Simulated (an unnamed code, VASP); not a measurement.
**BaTiO3: VASP beside the unnamed code**

```
Ba Ti O
1.0
     2.79349    1.61282    2.28463
    -2.79349    1.61282    2.28463
     0.00000   -3.22564    2.28463
Ba Ti O
1 1 3
Direct
  0.99962 0.99962 0.99962
  0.49106 0.49106 0.49106
  0.50829 0.50829 0.01194
  0.01194 0.50829 0.50829
  0.50829 0.01194 0.50829
```

Alike in both runs: functional PBEsol; dispersion D3(BJ); k mesh 6 × 6 × 6; no spin polarisation.

The unnamed code relaxed the structure, and its values are those at the end. VASP's run is a single point on that final structure, the one shown.

|  | VASP | unnamed code |
| --- | --- | --- |
| version | VASP 6.6.1 | unnamed code |
| potentials or method | VASP PAW PBE potentials, release 64 (Ba_sv, Ti_sv, O_h), cutoff 1340 eV | plane waves, PAW |
| occupations | gaussian, width 0.01 eV | fixed |
| valence electrons in the cell | 40 | 40 |

```tsv
	VASP	unnamed code	unnamed code less VASP
pressure (GPa)	2.0	0.0	-1.97
rms of the force components (eV/Å)	0.011	0.001	-0.0109
```

VASP's potentials were made for PBE, not for PBEsol.

Neither program's run includes spin-orbit coupling.
